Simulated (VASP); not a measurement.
# Zn2Cu (I4/mmm) in VASP: further runs

Runs on Zn2Cu. Level: PBE. Tasks: single point, relaxation of cell and atoms.

Everything below comes from runs of VASP 6.6.1. Logs are shortened: lines on timing, memory, paths and dates and some standing lists are left out, and cuts for length are marked.

## (1) The cell of the first run

It takes space group I4/mmm (No. 139, tetragonal). The conventional cell has a = 3.181 Å, b = 3.181 Å, c = 7.803 Å, α = 90.00°, β = 90.00°, γ = 90.00°. Within 3.4 Å of Zn (site symmetry 4mm) lie 9 Zn at 2.57 to 3.18 Å and 5 Cu at 2.59 to 2.61 Å. Within 3.4 Å of Cu (site symmetry 4/mmm) lie 10 Zn at 2.59 to 2.61 Å and 4 Cu at 3.18 Å.

## (2) Single point, PBE

Input file INCAR:

```
SYSTEM = Zn2Cu
ALGO = Normal
EDIFF = 1E-6
ENCUT = 520
GGA = PE
ISIF = 2
ISMEAR = 0
LASPH = .True.
LCHARG = .False.
LREAL = .False.
LWAVE = .False.
NBANDS = 24
NELM = 100
PREC = Accurate
SIGMA = 0.1
```

Input file KPOINTS:

```
k-points
0
Gamma
  8 8 8
  0 0 0
```

Input file POSCAR:

```
Zn2Cu
1.0
   -1.5904191411      1.5904191411      3.9014969555
    1.5904191411     -1.5904191411      3.9014969555
    1.5904191411      1.5904191411     -3.9014969555
Zn Cu
2 1
Direct
    0.6650000000      0.6650000000      0.0000000000
    0.3350000000      0.3350000000      0.0000000000
    0.0000000000      0.0000000000      0.0000000000
```

Potentials or basis: VASP PAW PBE potentials, release 64 (Zn, Cu).

On the command line:

```bash
> cat potpaw_PBE.64/Zn/POTCAR potpaw_PBE.64/Cu/POTCAR > POTCAR
> mpirun -np 1 vasp_std > vasp.out
```

OUTCAR:

```text
SYSTEM = Zn2Cu
   EDIFF = 1E-6
   ENCUT = 520
   GGA = PE
   ISIF = 2
   ISMEAR = 0
   LASPH = .True.
   LREAL = .False.
   NELM = 100
   PREC = Accurate

 ion  position               nearest neighbor table
   1  0.665  0.665  0.000-   2 2.57   3 2.59   3 2.59   3 2.59   3 2.59   2 2.61   2 2.61   2 2.61
                             2 2.61   3 2.61
   2  0.335  0.335  0.000-   1 2.57   3 2.59   3 2.59   3 2.59   3 2.59   1 2.61   1 2.61   1 2.61
                             1 2.61   3 2.61
   3  0.000  0.000  0.000-   1 2.59   1 2.59   1 2.59   2 2.59   1 2.59   2 2.59   2 2.59   2 2.59
                             1 2.61   2 2.61

  LATTYP: Found a body centered tetragonal cell.
 ALAT       =     3.1808382822
 C/A-ratio  =     2.4531250000

  Lattice vectors:

 A1 = (  -1.5904191411,   1.5904191411,   3.9014969555)
 A2 = (   1.5904191411,  -1.5904191411,   3.9014969555)
 A3 = (   1.5904191411,   1.5904191411,  -3.9014969555)

Analysis of symmetry for initial positions (statically):
=====================================================================
 Subroutine PRICEL returns:
 Original cell was already a primitive cell.

 Routine SETGRP: Setting up the symmetry group for a
 body centered tetragonal supercell.

 Subroutine GETGRP returns: Found 16 space group operations
 (whereof 16 operations were pure point group operations)
 out of a pool of 16 trial point group operations.

The static configuration has the point symmetry D_4h.

Analysis of symmetry for dynamics (positions and initial velocities):
=====================================================================
 Subroutine PRICEL returns:
 Original cell was already a primitive cell.

 Routine SETGRP: Setting up the symmetry group for a
 body centered tetragonal supercell.

 Subroutine GETGRP returns: Found 16 space group operations
 (whereof 16 operations were pure point group operations)
 out of a pool of 16 trial point group operations.

The dynamic configuration has the point symmetry D_4h.

 Subroutine INISYM returns: Found 16 space group operations
 (whereof 16 operations are pure point group operations),
 and found     1 'primitive' translations

----------------------------------------------------------------------------------------

                                     Primitive cell

  volume of cell :      39.4743

  direct lattice vectors                    reciprocal lattice vectors
    -1.590419141  1.590419141  3.901496955     0.000000000  0.314382534  0.128155938
     1.590419141 -1.590419141  3.901496955     0.314382534  0.000000000  0.128155938
     1.590419141  1.590419141 -3.901496955     0.314382534  0.314382534  0.000000000

  length of vectors
     4.503392564  4.503392564  4.503392564     0.339500106  0.339500106  0.444604044

  position of ions in fractional coordinates (direct lattice)
     0.665000000  0.665000000  0.000000000
     0.335000000  0.335000000  0.000000000
     0.000000000  0.000000000  0.000000000

  ion indices of the primitive-cell ions
   primitive index   ion index
                 1           1
                 2           2
                 3           3

----------------------------------------------------------------------------------------

 KPOINTS: k-points

Automatic generation of k-mesh.
 Grid dimensions read from file:
 generate k-points for:    8    8    8

 Generating k-lattice:

  Cartesian coordinates                     Fractional coordinates (reciprocal lattice)
     0.000000000  0.039297817  0.016019492     0.125000000 -0.000000000  0.000000000
     0.039297817  0.000000000  0.016019492    -0.000000000  0.125000000  0.000000000
     0.039297817  0.039297817  0.000000000     0.000000000  0.000000000  0.125000000

  Length of vectors
     0.042437513  0.042437513  0.055575505

  Shift w.r.t. Gamma in fractional coordinates (k-lattice)
     0.000000000  0.000000000  0.000000000

 Subroutine IBZKPT returns following result:
 ===========================================

 Found     59 irreducible k-points:

 Following reciprocal coordinates:
            Coordinates               Weight
  0.000000  0.000000  0.000000      1.000000
  0.125000  0.000000  0.000000      8.000000
  0.250000  0.000000  0.000000      8.000000
  0.375000  0.000000  0.000000      8.000000
  0.500000  0.000000  0.000000      4.000000
  0.125000  0.125000  0.000000      8.000000
[... 16 lines left out ...]
  0.250000  0.125000  0.125000     16.000000
  0.375000  0.125000  0.125000      8.000000
 [... further k-points ...]
   k-points           NKPTS =     59   k-points in BZ     NKDIM =     59   number of bands    NBANDS=     24
   number of dos      NEDOS =    301   number of ions     NIONS =      3
   total plane-waves  NPLWV =  46656
   dimension x,y,z NGX =    36 NGY =   36 NGZ =   36
   dimension x,y,z NGXF=    72 NGYF=   72 NGZF=   72
   ions per type =               2   1
   NGX,Y,Z   is equivalent  to a cutoff of  13.29, 13.29, 13.29 a.u.
   NGXF,Y,Z  is equivalent  to a cutoff of  26.58, 26.58, 26.58 a.u.
 SYSTEM =  Zn2Cu
   PREC   = accura    normal or accurate (medium, high low for compatibility)
   ISTART =      0    job   : 0-new  1-cont  2-samecut
   ICHARG =      2    charge: 1-file 2-atom 10-const
   ISPIN  =      1    spin polarized calculation?
   LNONCOLLINEAR =      F non collinear calculations
   LSORBIT =      F    spin-orbit coupling
   LASPH  =      T    aspherical Exc in radial PAW
   ENCUT  =  520.0 eV  38.22 Ry    6.18 a.u.   8.37  8.37  8.37*2*pi/ulx,y,z
   NELM   =    100;   NELMIN=  2; NELMDL= -5     # of ELM steps
   EDIFF  = 0.1E-05   stopping-criterion for ELM
   LREAL  =      F    real-space projection
   EDIFFG = 0.1E-04   stopping-criterion for IOM
   NSW    =      0    number of steps for IOM
   IBRION =     -1    ionic relax: 0-MD 1-quasi-New 2-CG
   NFREE  =      0    steps in history (QN), initial steepest desc. (CG)
   ISIF   =      2    stress and relaxation
   ISYM   =      2    0-nonsym 1-usesym 2-fastsym
   POTIM  = 0.5000    time-step for ionic-motion
   TEBEG  =    0.0;   TEEND  =   0.0 temperature during run
   PSTRESS=    0.0 pullay stress
   NELECT =      35.0000    total number of electrons
   NUPDOWN=      -1.0000    fix difference up-down
   EMIN   =  10.00;   EMAX   =-10.00  energy-range for DOS
   EFERMI =   0.00;   METHOD = LEGACY
   ISMEAR =     0;   SIGMA  =   0.10  broadening in eV -4-tet -1-fermi 0-gaus
   EFERMI_NEDOS =   21; number of points for ismear=-14 and -15
   IALGO  =     38    algorithm
   IMIX   =      4    mixing-type and parameters
     AMIX     =   0.40;   BMIX     =  1.00
     AMIX_MAG =   1.60;   BMIX_MAG =  1.00
  volume/ion in A,a.u.               =      13.16        88.80
  Fermi-wavevector in a.u.,A,eV,Ry     =   1.572749  2.972064 33.654538  2.473539
  Thomas-Fermi vector in A             =   2.674137
   LORBIT       =      0    0 simple, 1 ext, 2 COOP (PROOUT), +10 PAW based schemes
   GGA     = PE    functional components
   LHFCALC =     F    Hartree Fock is set to
   AEXX    =    0.0000 exact exchange contribution
   IVDW    =     0    specifies the selected vdW correction
   LEPSILON=     F    determine dielectric tensor
   LRPA    =     F    only Hartree local field effects (RPA)
 non-spin polarized calculation
 Gauss-broadening in eV      SIGMA  =   0.10
  energy-cutoff  :      520.00
  volume of cell :       39.47
 maximum number of plane-waves:      1080
 NGX is ok and might be reduce to    36
   NGX = 17   NGY = 17   NGZ = 17

 number of electron      35.0000009 magnetization

 Free energy of the ion-electron system (eV)
  ---------------------------------------------------
  ext. energy  EPLUGINS =         0.00000000
  ---------------------------------------------------
  free energy    TOTEN  =        -5.98437874 eV

  energy without entropy =       -5.97796143  energy(sigma->0) =       -5.98117009

 E-fermi :   4.9410     XC(G=0): -12.2646

 val. band max:        4.9126565093   @ k =  -0.3750  -0.3750   0.1250
 cond. band min:       4.9492066695   @ k =   0.3750   0.3750   0.0000
 fundamental gap:      0.0365501602
 Fermi energy:         4.9409764521

 k-point     1 :       0.0000    0.0000    0.0000
  band No.  band energies     occupation
      1      -5.7203      2.00000
      2      -3.1596      2.00000
      3      -2.9833      2.00000
      4      -2.8731      2.00000
      5      -2.7956      2.00000
      6      -2.6058      2.00000
[... 16 lines left out ...]
     23      13.8436      0.00000
     24      14.7947      0.00000

 k-point     2 :       0.1250    0.0000    0.0000
  band No.  band energies     occupation
      1      -5.4415      2.00000
      2      -3.1517      2.00000
      3      -2.9780      2.00000
      4      -2.9086      2.00000
      5      -2.8545      2.00000
      6      -2.6710      2.00000
[... 16 lines left out ...]
     23      14.3322      0.00000
     24      15.7484      0.00000

 k-point     3 :       0.2500    0.0000    0.0000
  band No.  band energies     occupation
      1      -4.6420      2.00000
      2      -3.1837      2.00000
      3      -3.0416      2.00000
      4      -2.9841      2.00000
      5      -2.9106      2.00000
      6      -2.7975      2.00000
[... 16 lines left out ...]
     23      14.6029      0.00000
     24      16.5663      0.00000

 k-point     4 :       0.3750    0.0000    0.0000
  band No.  band energies     occupation
      1      -3.6038      2.00000
      2      -3.3137      2.00000
      3      -3.0710      2.00000
      4      -3.0563      2.00000
      5      -2.9105      2.00000
      6      -2.8040      2.00000
[... 16 lines left out ...]
     23      15.8506      0.00000
     24      16.7087      0.00000

 k-point     5 :       0.5000    0.0000    0.0000
  band No.  band energies     occupation
      1      -3.3848      2.00000
      2      -3.2865      2.00000
      3      -3.0877      2.00000
      4      -2.9855      2.00000
      5      -2.9521      2.00000
      6      -2.7001      2.00000
[... 451 lines left out ...]
 k-point    22 :       0.1250    0.1250    0.1250
  band No.  band energies     occupation
      1      -3.9188      2.00000
      2      -3.1387      2.00000
      3      -3.0001      2.00000
      4      -2.9022      2.00000
      5      -2.8681      2.00000
      6      -2.8236      2.00000
[... 16 lines left out ...]
     23      12.9053      0.00000
     24      19.1924      0.00000

 k-point    23 :       0.2500    0.1250    0.1250
  band No.  band energies     occupation
      1      -3.4119      2.00000
      2      -3.1267      2.00000
      3      -3.0376      2.00000
      4      -2.9841      2.00000
      5      -2.8982      2.00000
      6      -2.6790      2.00000
[... 16 lines left out ...]
     23      13.0606      0.00000
     24      16.2979      0.00000

 k-point    24 :       0.3750    0.1250    0.1250
  band No.  band energies     occupation
      1      -3.2486      2.00000
      2      -3.2163      2.00000
      3      -3.0856      2.00000
      4      -2.9902      2.00000
      5      -2.9081      2.00000
      6      -2.5317      2.00000
[... 16 lines left out ...]
     23      13.5173      0.00000
     24      16.0294      0.00000

 [... further k-points ...]
[... 5 lines left out ...]
  --------------------------------------------------------------------------------------
  -------------------------------------------------------------------------------------
  Total        0.9073560      0.9073560      2.2621143      0.0000000      0.0000000      0.0000000
  in kB       36.8276344     36.8276344     91.8143742      0.0000000      0.0000000      0.0000000
  external PRESSURE =      55.1565477 kB  Pullay stress =       0.0000000 kB

 VOLUME and BASIS-vectors are now :
 -----------------------------------------------------------------------------
  energy-cutoff  :      520.00
  volume of cell :       39.47
      direct lattice vectors                 reciprocal lattice vectors
    -1.590419141  1.590419141  3.901496955     0.000000000  0.314382534  0.128155938
     1.590419141 -1.590419141  3.901496955     0.314382534  0.000000000  0.128155938
     1.590419141  1.590419141 -3.901496955     0.314382534  0.314382534  0.000000000

 POSITION                                       TOTAL-FORCE (eV/Angst)
 -----------------------------------------------------------------------------------
      0.00000      0.00000      5.18899        -0.000000     -0.000000     -0.131897
      0.00000      0.00000      2.61400         0.000000      0.000000      0.131897
      0.00000      0.00000      0.00000        -0.000000     -0.000000      0.000000
 -----------------------------------------------------------------------------------
    total drift:                               -0.000000     -0.000000      0.000000

  FREE ENERGIE OF THE ION-ELECTRON SYSTEM (eV)
  ---------------------------------------------------
  free  energy   TOTEN  =        -5.9843787411 eV

  energy  without entropy=       -5.9779614306  energy(sigma->0) =       -5.98117009
```

Run time: 46 s. Hardware: 1 thread of Intel Xeon Platinum 8559C (Emerald Rapids), shared host; peak memory 0.22 GiB.

Results:

| Property | Result |
| --- | --- |
| Free energy | -5.9844 eV |
| Pressure | 5.5 GPa |
| Largest force | 0.132 eV/Å |

Forces in eV/Å, atoms in the order of the input:
```
Zn   0.000  0.000 -0.132
Zn   0.000  0.000  0.132
Cu   0.000  0.000  0.000
```

Stress tensor (GPa, compression positive):
```
3.68 0.00 0.00
0.00 3.68 0.00
0.00 0.00 9.18
```

## (3) Single point, PBE

This run uses another cell than the first one, of 13.56 Å³/atom, 1.031 times its volume.

Input file INCAR:

```
PREC     = Accurate       # precision mode
ENCUT    = 520            # plane-wave cutoff, eV
EDIFF    = 1E-6           # SCF threshold, eV
ISMEAR   = 0              # smearing method
SIGMA    = 0.1            # smearing width, eV
LREAL    = F              # projectors in reciprocal space
LASPH    = T              # aspherical terms in the spheres
NELM     = 100            # most SCF steps
ALGO     = Normal         # electronic algorithm
ISIF     = 2              # what is computed and relaxed
LWAVE    = F              # write WAVECAR
LCHARG   = F              # write CHGCAR
GGA      = PE             # functional
NBANDS   = 24             # bands
```

Input file KPOINTS:

```
regular mesh
0
Gamma
  8 8 8
```

Input file POSCAR:

```
Zn2Cu
1.0
   -1.4925233250      1.4925233250      4.5663726145
    1.4925233250     -1.4925233250      4.5663726145
    1.4925233250      1.4925233250     -4.5663726145
Zn Cu
2 1
Direct
    0.6598172684      0.6598172684      0.0000000000
    0.3401827316      0.3401827316      0.0000000000
    0.0000000000      0.0000000000      0.0000000000
```

Potentials or basis: VASP PAW PBE potentials, release 64 (Zn, Cu).

On the command line:

```bash
> cat potpaw_PBE.64/Zn/POTCAR potpaw_PBE.64/Cu/POTCAR > POTCAR
> mpirun -np 1 vasp_std > vasp.out
```

It took 64 s on 1 thread of Intel Xeon Platinum 8559C (Emerald Rapids), shared host; peak memory 0.26 GiB.

It converged, with:

* Free energy: -6.1257 eV
* Pressure: 0.3 GPa
* Largest force: 0.026 eV/Å

Forces in eV/Å, atoms in the order of the input:
```
Zn   0.000  0.000  0.026
Zn   0.000  0.000 -0.026
Cu   0.000  0.000  0.000
```

Stress tensor (GPa, compression positive):
```
0.34 0.00 0.00
0.00 0.34 0.00
0.00 0.00 0.07
```

Levels at points of the mesh, in eV from the Fermi level:
```csv
k point,band 14,band 15,band 16,band 17,band 18,band 19,band 20,band 21
"(0.00, 0.00, 0.00)",-3.29,-3.29,-3.00,-2.37,-1.41,7.91,7.91,8.18
"(0.50, 0.00, 0.00)",-3.58,-3.30,-3.08,-2.44,-2.42,0.68,6.07,6.98
"(0.50, 0.50, 0.00)",-3.19,-2.73,-2.30,0.54,0.79,0.94,1.12,2.60
"(0.50, 0.50, 0.50)",-3.34,-3.20,-3.20,-3.00,4.93,5.52,5.52,9.61
```

Caveat: the k points lie up to 0.37 Å⁻¹ apart.

## (4) Relaxation of cell and atoms, PBE

Input file INCAR:

```
SYSTEM = Zn2Cu
PREC = Accurate
ENCUT = 600
EDIFF = 1E-6
ISMEAR = 0
SIGMA = 0.1
LREAL = .FALSE.
LASPH = .TRUE.
NELM = 100
ALGO = Normal
ISIF = 3
LWAVE = .FALSE.
LCHARG = .FALSE.
GGA = PE
IBRION = 2
NSW = 90
EDIFFG = -0.04
```

Input file KPOINTS:

```
Automatic mesh
0
G
  8 8 8
  0 0 0
```

Input file POSCAR:

```
Zn2Cu
1.0
   -1.5904191411      1.5904191411      3.9014969555
    1.5904191411     -1.5904191411      3.9014969555
    1.5904191411      1.5904191411     -3.9014969555
Zn Cu
2 1
Direct
    0.6650000000      0.6650000000      0.0000000000
    0.3350000000      0.3350000000      0.0000000000
    0.0000000000      0.0000000000      0.0000000000
```

On the command line:

```bash
> cat potpaw_PBE.64/Zn/POTCAR potpaw_PBE.64/Cu/POTCAR > POTCAR
> mpirun -np 1 vasp_std > vasp.out
```

Run time: 8.6 min. Hardware: 1 thread of Intel Xeon Platinum 8559C (Emerald Rapids), shared host; peak memory 0.26 GiB.

The run converged. Its results:

```
Free energy                            : -6.1246 eV
Relaxed volume                         : 13.58 Å³/atom
Relaxed cell                           : a = 5.001 Å, b = 5.001 Å, c = 5.001 Å, α = 145.10°, β = 145.10°, γ = 50.19°
Space group after relaxing (to 0.05 Å) : I4/mmm (No. 139)
Energy gained by relaxing              : 46.9 meV/atom
Ionic steps                            : 19
Pressure after relaxing                : 0.1 GPa
Largest force after relaxing           : 0.017 eV/Å
```

Forces on the atoms (eV/Å):
```
Zn   0.000  0.000  0.017
Zn   0.000  0.000 -0.017
Cu   0.000  0.000  0.000
```

Stress tensor (GPa, compression positive):
```
-0.02  0.00  0.00
 0.00 -0.02  0.00
 0.00  0.00  0.35
```

Step by step:
```csv
step,energy change (eV),largest force (eV/Å),pressure (GPa),volume (Å³)
1,0.0000,0.1318,5.41,39.47
2,-0.0417,0.1149,-1.49,42.06
3,-0.0432,0.1161,-0.50,41.63
4,-0.0476,0.0783,-0.37,41.48
5,-0.0602,0.0483,0.13,41.03
6,-0.0805,0.3437,2.42,40.09
7,-0.0817,0.3508,2.35,40.08
8,-0.0851,0.3687,2.34,40.07
9,-0.0923,0.4001,2.65,40.05
10,-0.0985,0.4922,3.06,39.97
11,-0.0648,0.7185,4.71,39.70
12,-0.0977,0.5407,3.39,39.92
13,-0.1089,0.4867,2.36,40.25
14,-0.1210,0.3793,0.19,41.02
15,-0.1212,0.3638,-0.09,41.14
16,-0.1252,0.3269,-0.11,41.10
17,-0.1345,0.2139,-0.04,40.97
18,-0.1404,0.0239,0.23,40.70
19,-0.1406,0.0172,0.10,40.75
```

Final structure:
```
CELL_PARAMETERS angstrom
-1.49981 1.49981 4.52869
1.49981 -1.49981 4.52869
1.49981 1.49981 -4.52869
ATOMIC_POSITIONS crystal
Zn 0.65993 0.65993 0.00000
Zn 0.34007 0.34007 0.00000
Cu 0.00000 0.00000 0.00000
```

Levels at points of the mesh, in eV from the Fermi level:
```csv
k point,band 15,band 16,band 17,band 18,band 19,band 20
"(0.00, 0.00, 0.00)",-3.29,-3.01,-2.22,-1.30,7.80,7.80
"(0.50, 0.00, 0.00)",-3.30,-3.08,-2.45,-2.38,0.72,6.24
"(0.50, 0.50, 0.00)",-2.74,-2.35,0.54,0.71,0.93,1.05
"(0.50, 0.50, 0.50)",-3.20,-3.20,-3.00,5.22,5.37,5.37
```

## (5) The runs side by side

| task | cell | cutoff (eV) | gap on the mesh (eV) | pressure (GPa) | largest force (eV/Å) |
| --- | --- | --- | --- | --- | --- |
| single point | a = 4.503 Å, angles 138.6, 138.6, 59.9°, 3 atoms | 520 | none | 5.5 | 0.13 |
| single point | a = 5.031 Å, angles 145.5, 145.5, 49.6°, 3 atoms | 520 | none | 0.3 | 0.03 |
| relaxation of cell and atoms | relaxed from a = 4.503 Å, angles 138.6, 138.6, 59.9°, 3 atoms | 600 | none | 0.1 | 0.02 |

Alike in all rows: level PBE; potentials or basis VASP PAW PBE potentials, release 64 (Zn, Cu); no spin polarisation; k mesh 8 × 8 × 8; smearing gaussian 0.1 eV.

Caveats: some runs use coarse meshes.

Total energies depend on the potentials used, so only differences within one code and one set of settings carry meaning.
